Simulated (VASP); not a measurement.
# ZnH2 (Fd-3m) in VASP: single point with PBE

Aim: the single point of ZnH2 with PBE.

Program: VASP 6.6.1. These are calculated values, not measurements. Logs are shortened: lines on timing, memory, paths and dates and some standing lists are left out, and cuts for length are marked.

## Step 1: The cell of the first run

Symmetry: Fd-3m, No. 227, cubic system. The conventional cell has a = 6.230 Å, b = 6.230 Å, c = 6.230 Å, α = 90.00°, β = 90.00°, γ = 90.00°. Within 3.4 Å of Zn (site symmetry -43m) lie 12 H at 2.58 Å and 4 Zn at 2.70 Å. Within 2.9 Å of H (site symmetry -3m) lie 6 H at 2.20 Å and 6 Zn at 2.58 Å.

The cell was generated, and may not be a known phase.

## Step 2: Single point, PBE

INCAR

```
SYSTEM = ZnH2
PREC     = Accurate       ! precision mode
ENCUT    = 500            ! plane-wave cutoff, eV
EDIFF    = 1E-6           ! SCF threshold, eV
ISMEAR   = 0              ! smearing method
SIGMA    = 0.1            ! smearing width, eV
LREAL    = .FALSE.        ! projectors in reciprocal space
LASPH    = .TRUE.         ! aspherical terms in the spheres
NELM     = 120            ! most SCF steps
ALGO     = Normal         ! electronic algorithm
ISIF     = 2              ! what is computed and relaxed
LWAVE    = .FALSE.        ! write WAVECAR
LCHARG   = .FALSE.        ! write CHGCAR
GGA      = PE             ! functional
NBANDS   = 23             ! bands
GGA_COMPAT= .FALSE.
```

KPOINTS

```
Automatic mesh
0
G
  6 6 6
  0 0 0
```

POSCAR

```
ZnH2
1.0
    0.0000000000      3.1150413900      3.1150413900
    3.1150413900      0.0000000000      3.1150413900
    3.1150413900      3.1150413900      0.0000000000
Zn H
2 4
Direct
    0.0000000000      0.0000000000      0.0000000000
    0.2500000000      0.2500000000      0.2500000000
    0.6250000000      0.6250000000      0.6250000000
    0.1250000000      0.6250000000      0.6250000000
    0.6250000000      0.6250000000      0.1250000000
    0.6250000000      0.1250000000      0.6250000000
```

Potentials or basis: VASP PAW PBE potentials, release 64 (Zn, H).

On the command line:

```sh
cat potpaw_PBE.64/Zn/POTCAR potpaw_PBE.64/H/POTCAR > POTCAR
mpirun -np 1 vasp_std > vasp.out
```

OUTCAR:

```text
SYSTEM = ZnH2
   PREC = Accurate
   ENCUT = 500
   EDIFF = 1E-6
   ISMEAR = 0
   LREAL = .FALSE.
   LASPH = .TRUE.
   NELM = 120
   ISIF = 2
   GGA = PE

 ion  position               nearest neighbor table
   1  0.000  0.000  0.000-   2 2.70   2 2.70   2 2.70   2 2.70
   2  0.250  0.250  0.250-   1 2.70   1 2.70   1 2.70   1 2.70
   3  0.625  0.625  0.625-
   4  0.125  0.625  0.625-
   5  0.625  0.625  0.125-
   6  0.625  0.125  0.625-

  LATTYP: Found a face centered cubic cell.
 ALAT       =     6.2300827800

  Lattice vectors:

 A1 = (   0.0000000000,   3.1150413900,   3.1150413900)
 A2 = (   3.1150413900,   0.0000000000,   3.1150413900)
 A3 = (   3.1150413900,   3.1150413900,   0.0000000000)

Analysis of symmetry for initial positions (statically):
=====================================================================
 Subroutine PRICEL returns:
 Original cell was already a primitive cell.

 Routine SETGRP: Setting up the symmetry group for a
 face centered cubic supercell.

 Subroutine GETGRP returns: Found 48 space group operations
 (whereof 24 operations were pure point group operations)
 out of a pool of 48 trial point group operations.

The static configuration has the point symmetry T_d .
 The point group associated with its full space group is O_h .

Analysis of symmetry for dynamics (positions and initial velocities):
=====================================================================
 Subroutine PRICEL returns:
 Original cell was already a primitive cell.

 Routine SETGRP: Setting up the symmetry group for a
 face centered cubic supercell.

 Subroutine GETGRP returns: Found 48 space group operations
 (whereof 24 operations were pure point group operations)
 out of a pool of 48 trial point group operations.

The dynamic configuration has the point symmetry T_d .
 The point group associated with its full space group is O_h .

 Subroutine INISYM returns: Found 48 space group operations
 (whereof 24 operations are pure point group operations),
 and found     1 'primitive' translations

----------------------------------------------------------------------------------------

                                     Primitive cell

  volume of cell :      60.4535

  direct lattice vectors                    reciprocal lattice vectors
     0.000000000  3.115041390  3.115041390    -0.160511511  0.160511511  0.160511511
     3.115041390  0.000000000  3.115041390     0.160511511 -0.160511511  0.160511511
     3.115041390  3.115041390  0.000000000     0.160511511  0.160511511 -0.160511511

  length of vectors
     4.405333781  4.405333781  4.405333781     0.278014092  0.278014092  0.278014092

  position of ions in fractional coordinates (direct lattice)
     0.000000000  0.000000000  0.000000000
     0.250000000  0.250000000  0.250000000
     0.625000000  0.625000000  0.625000000
     0.125000000  0.625000000  0.625000000
     0.625000000  0.625000000  0.125000000
     0.625000000  0.125000000  0.625000000

  ion indices of the primitive-cell ions
   primitive index   ion index
                 1           1
                 2           2
                 3           3
                 4           4
                 5           5
                 6           6

----------------------------------------------------------------------------------------

 KPOINTS: Automatic mesh

Automatic generation of k-mesh.
 Grid dimensions read from file:
 generate k-points for:    6    6    6

 Generating k-lattice:

  Cartesian coordinates                     Fractional coordinates (reciprocal lattice)
    -0.026751918  0.026751918  0.026751918     0.166666667  0.000000000  0.000000000
     0.026751918 -0.026751918  0.026751918     0.000000000  0.166666667  0.000000000
     0.026751918  0.026751918 -0.026751918     0.000000000  0.000000000  0.166666667

  Length of vectors
     0.046335682  0.046335682  0.046335682

  Shift w.r.t. Gamma in fractional coordinates (k-lattice)
     0.000000000  0.000000000  0.000000000

 Subroutine IBZKPT returns following result:
 ===========================================

 Found     16 irreducible k-points:

 Following reciprocal coordinates:
            Coordinates               Weight
  0.000000  0.000000  0.000000      1.000000
  0.166667  0.000000  0.000000      8.000000
  0.333333  0.000000  0.000000      8.000000
  0.500000  0.000000  0.000000      4.000000
  0.166667  0.166667  0.000000      6.000000
  0.333333  0.166667  0.000000     24.000000
[... 8 lines left out ...]
 -0.333333  0.333333  0.166667     24.000000
 -0.333333  0.500000  0.166667     12.000000
   k-points           NKPTS =     16   k-points in BZ     NKDIM =     16   number of bands    NBANDS=     23
   number of dos      NEDOS =    301   number of ions     NIONS =      6
   total plane-waves  NPLWV =  32768
   dimension x,y,z NGX =    32 NGY =   32 NGZ =   32
   dimension x,y,z NGXF=    64 NGYF=   64 NGZF=   64
   ions per type =               2   4
   NGX,Y,Z   is equivalent  to a cutoff of  12.08, 12.08, 12.08 a.u.
   NGXF,Y,Z  is equivalent  to a cutoff of  24.15, 24.15, 24.15 a.u.
 SYSTEM =  ZnH2
   PREC   = accura    normal or accurate (medium, high low for compatibility)
   ISTART =      0    job   : 0-new  1-cont  2-samecut
   ICHARG =      2    charge: 1-file 2-atom 10-const
   ISPIN  =      1    spin polarized calculation?
   LNONCOLLINEAR =      F non collinear calculations
   LSORBIT =      F    spin-orbit coupling
   LASPH  =      T    aspherical Exc in radial PAW
   ENCUT  =  500.0 eV  36.75 Ry    6.06 a.u.   8.03  8.03  8.03*2*pi/ulx,y,z
   NELM   =    120;   NELMIN=  2; NELMDL= -5     # of ELM steps
   EDIFF  = 0.1E-05   stopping-criterion for ELM
   LREAL  =      F    real-space projection
   EDIFFG = 0.1E-04   stopping-criterion for IOM
   NSW    =      0    number of steps for IOM
   IBRION =     -1    ionic relax: 0-MD 1-quasi-New 2-CG
   NFREE  =      0    steps in history (QN), initial steepest desc. (CG)
   ISIF   =      2    stress and relaxation
   ISYM   =      2    0-nonsym 1-usesym 2-fastsym
   POTIM  = 0.5000    time-step for ionic-motion
   TEBEG  =    0.0;   TEEND  =   0.0 temperature during run
   PSTRESS=    0.0 pullay stress
   NELECT =      28.0000    total number of electrons
   NUPDOWN=      -1.0000    fix difference up-down
   EMIN   =  10.00;   EMAX   =-10.00  energy-range for DOS
   EFERMI =   0.00;   METHOD = LEGACY
   ISMEAR =     0;   SIGMA  =   0.10  broadening in eV -4-tet -1-fermi 0-gaus
   EFERMI_NEDOS =   21; number of points for ismear=-14 and -15
   IALGO  =     38    algorithm
   IMIX   =      4    mixing-type and parameters
     AMIX     =   0.40;   BMIX     =  1.00
     AMIX_MAG =   1.60;   BMIX_MAG =  1.00
  volume/ion in A,a.u.               =      10.08        67.99
  Fermi-wavevector in a.u.,A,eV,Ry     =   1.266641  2.393605 21.828922  1.604381
  Thomas-Fermi vector in A             =   2.399831
   LORBIT       =      0    0 simple, 1 ext, 2 COOP (PROOUT), +10 PAW based schemes
   GGA     = PE    functional components
   LHFCALC =     F    Hartree Fock is set to
   AEXX    =    0.0000 exact exchange contribution
   IVDW    =     0    specifies the selected vdW correction
   LEPSILON=     F    determine dielectric tensor
   LRPA    =     F    only Hartree local field effects (RPA)
 non-spin polarized calculation
 Gauss-broadening in eV      SIGMA  =   0.10
  energy-cutoff  :      500.00
  volume of cell :       60.45
 maximum number of plane-waves:      1572
   NGX = 17   NGY = 17   NGZ = 17

 number of electron      27.9999978 magnetization

 Free energy of the ion-electron system (eV)
  ---------------------------------------------------
  ext. energy  EPLUGINS =         0.00000000
  ---------------------------------------------------
  free energy    TOTEN  =        -9.41995710 eV

  energy without entropy =       -9.41543915  energy(sigma->0) =       -9.41769812

 E-fermi :   0.4652     XC(G=0):  -9.8515

 val. band max:        0.3492041304   @ k =  -0.3333   0.1667   0.0000
 cond. band min:       0.5623897414   @ k =   0.3333   0.0000   0.0000
 fundamental gap:      0.2131856110
 Fermi energy:         0.4652281302

 k-point     1 :       0.0000    0.0000    0.0000
  band No.  band energies     occupation
      1      -8.6588      2.00000
      2      -6.8187      2.00000
      3      -6.8187      2.00000
      4      -6.8187      2.00000
      5      -6.7730      2.00000
      6      -6.7730      2.00000
[... 15 lines left out ...]
     22       5.4634      0.00000
     23      10.0565      0.00000

 k-point     2 :       0.1667    0.0000    0.0000
  band No.  band energies     occupation
      1      -8.3439      2.00000
      2      -6.8527      2.00000
      3      -6.8527      2.00000
      4      -6.8057      2.00000
      5      -6.7228      2.00000
      6      -6.7228      2.00000
[... 15 lines left out ...]
     22       8.1438      0.00000
     23      11.2577      0.00000

 k-point     3 :       0.3333    0.0000    0.0000
  band No.  band energies     occupation
      1      -7.4665      2.00000
      2      -6.8489      2.00000
      3      -6.8489      2.00000
      4      -6.7519      2.00000
      5      -6.7161      2.00000
      6      -6.7161      2.00000
[... 15 lines left out ...]
     22      11.2976      0.00000
     23      13.6504      0.00000
[... 287 lines left out ...]
 k-point    15 :      -0.3333    0.3333    0.1667
  band No.  band energies     occupation
      1      -6.9796      2.00000
      2      -6.9268      2.00000
      3      -6.7379      2.00000
      4      -6.6920      2.00000
      5      -6.6465      2.00000
      6      -6.5995      2.00000
[... 15 lines left out ...]
     22      12.0011      0.00000
     23      13.9009      0.00000

 k-point    16 :      -0.3333    0.5000    0.1667
  band No.  band energies     occupation
      1      -6.9669      2.00000
      2      -6.9669      2.00000
      3      -6.7313      2.00000
      4      -6.7313      2.00000
      5      -6.5734      2.00000
      6      -6.5734      2.00000
[... 15 lines left out ...]
     22      11.8144      0.00000
     23      14.0571      0.00000

------------------------ aborting loop because EDIFF is reached ----------------------------------------

  FORCE on cell =-STRESS in cart. coord.  units (eV):
  Direction    XX          YY          ZZ          XY          YZ          ZX
  --------------------------------------------------------------------------------------
  -------------------------------------------------------------------------------------
  Total       -5.0359137     -5.0359137     -5.0359137      0.0000000      0.0000000      0.0000000
  in kB     -133.4650032   -133.4650032   -133.4650032      0.0000000      0.0000000      0.0000000
  external PRESSURE =    -133.4650032 kB  Pullay stress =       0.0000000 kB

 VOLUME and BASIS-vectors are now :
 -----------------------------------------------------------------------------
  energy-cutoff  :      500.00
  volume of cell :       60.45
      direct lattice vectors                 reciprocal lattice vectors
     0.000000000  3.115041390  3.115041390    -0.160511511  0.160511511  0.160511511
     3.115041390  0.000000000  3.115041390     0.160511511 -0.160511511  0.160511511
     3.115041390  3.115041390  0.000000000     0.160511511  0.160511511 -0.160511511

 POSITION                                       TOTAL-FORCE (eV/Angst)
 -----------------------------------------------------------------------------------
      0.00000      0.00000      0.00000         0.000000      0.000000      0.000000
      1.55752      1.55752      1.55752        -0.000000     -0.000000     -0.000000
      3.89380      3.89380      3.89380         0.000000     -0.000000      0.000000
      3.89380      2.33628      2.33628         0.000000     -0.000000      0.000000
      2.33628      2.33628      3.89380         0.000000     -0.000000      0.000000
      2.33628      3.89380      2.33628         0.000000     -0.000000      0.000000
 -----------------------------------------------------------------------------------
    total drift:                               -0.000000      0.000000      0.000000

  FREE ENERGIE OF THE ION-ELECTRON SYSTEM (eV)
  ---------------------------------------------------
  free  energy   TOTEN  =        -9.4199570999 eV

  energy  without entropy=       -9.4154391477  energy(sigma->0) =       -9.41769812
```

It took 10 s on 1 thread of Intel Xeon 8481C, shared host; peak memory 0.18 GiB.

Results:

```
Free energy            : -9.4200 eV
Pressure               : -13.3 GPa
Band gap on the k mesh : zero (bands 14 and 15 overlap by 1.30 eV)
```

Levels at points of the mesh, in eV from the Fermi level:
| k point | band 12 | band 13 | band 14 | band 15 | band 16 | band 17 |
| --- | --- | --- | --- | --- | --- | --- |
| (0.00, 0.00, 0.00) | 0.28 | 0.28 | 0.28 | 0.96 | 4.47 | 4.59 |
| (0.50, 0.00, 0.00) | -5.56 | 0.11 | 0.11 | 0.70 | 1.90 | 2.30 |
| (0.50, 0.50, 0.00) | -5.07 | -1.90 | -1.90 | -0.93 | -0.93 | 5.50 |

Caveat: the cell stands under tension.

The gap in the log of VASP goes by the Fermi energy; the results here count the filled bands.